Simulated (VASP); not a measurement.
Write the native input for VASP 6.6.1 that does the following.

- Task: single point
- Functional: PBE
- Potentials or basis: VASP PAW PBE potentials, release 64 (Be, C)
- Cutoff: 600 eV
- k mesh: 4 × 4 × 4, shifted
- Occupations: gaussian, width 0.1 eV
- Spin: no spin polarisation
- Dipole correction: no
- Further INCAR settings: ALGO = Normal; EDIFF = 1e-06; NBANDS = 39; ISYM = 0

The structure of Be2C lies in POSCAR:

```
Be2C
1.0
    4.3300000000      2.1650000000     -2.1650000000
    2.1650000000      4.3300000000      2.1650000000
    4.3300000000     -2.1650000000      2.1650000000
Be C
12 6
Direct
    0.4583333333      0.3333333333      0.6250000000
    0.7916666667      0.6666666667      0.6250000000
    0.9583333333      0.3333333333      0.1250000000
    0.2916666667      0.6666666667      0.1250000000
    0.6250000000      0.0000000000      0.1250000000
    0.1250000000      1.0000000000      0.6250000000
    0.3750000000      1.0000000000      0.8750000000
    0.7083333333      0.3333333333      0.8750000000
    0.8750000000      0.0000000000      0.3750000000
    0.2083333333      0.3333333333      0.3750000000
    0.5416666667      0.6666666667      0.3750000000
    0.0416666667      0.6666666667      0.8750000000
    0.5000000000      0.0000000000      0.5000000000
    0.8333333333      0.3333333333      0.5000000000
    0.0000000000      0.0000000000      0.0000000000
    0.3333333333      0.3333333333      0.0000000000
    0.6666666667      0.6666666667      0.0000000000
    0.1666666667      0.6666666667      0.5000000000
```

The input as run:

INCAR

```
SYSTEM = Be2C
ALGO     = Normal         ! electronic algorithm
EDIFF    = 1E-6           ! SCF threshold, eV
ENCUT    = 600            ! plane-wave cutoff, eV
GGA      = PE             ! functional
GGA_COMPAT= .FALSE.      
ISIF     = 2              ! what is computed and relaxed
ISMEAR   = 0              ! smearing method
ISYM     = 0            
LASPH    = .TRUE.         ! aspherical terms in the spheres
LCHARG   = .TRUE.         ! write CHGCAR
LELF     = .TRUE.         ! ELF
LREAL    = .FALSE.        ! projectors in reciprocal space
LVHAR    = .TRUE.       
LWAVE    = .FALSE.        ! write WAVECAR
NBANDS   = 39             ! bands
NELM     = 120            ! most SCF steps
PREC     = Accurate       ! precision mode
SIGMA    = 0.1            ! smearing width, eV
```

KPOINTS

```
Automatic mesh
0
Gamma
  4 4 4
  0.5 0.5 0.5
```

Potentials or basis: VASP PAW PBE potentials, release 64 (Be, C).

The run is started by

```bash
$ cat potpaw_PBE.64/Be/POTCAR potpaw_PBE.64/C/POTCAR > POTCAR
$ mpirun -np 1 vasp_std > vasp.out
```

Results of the run:

```json
{"Pressure": "0.0 GPa", "Band gap on the k mesh": "1.62 eV"}
```

Caveat: a shifted mesh leaves out Γ, where band edges can lie.

Wall time 19 min on 1 thread of Intel(R) Xeon(R) Platinum 8259CL CPU @ 2.50GHz (Skylake/Cascade Lake) (shared host), peak memory 0.41 GiB.
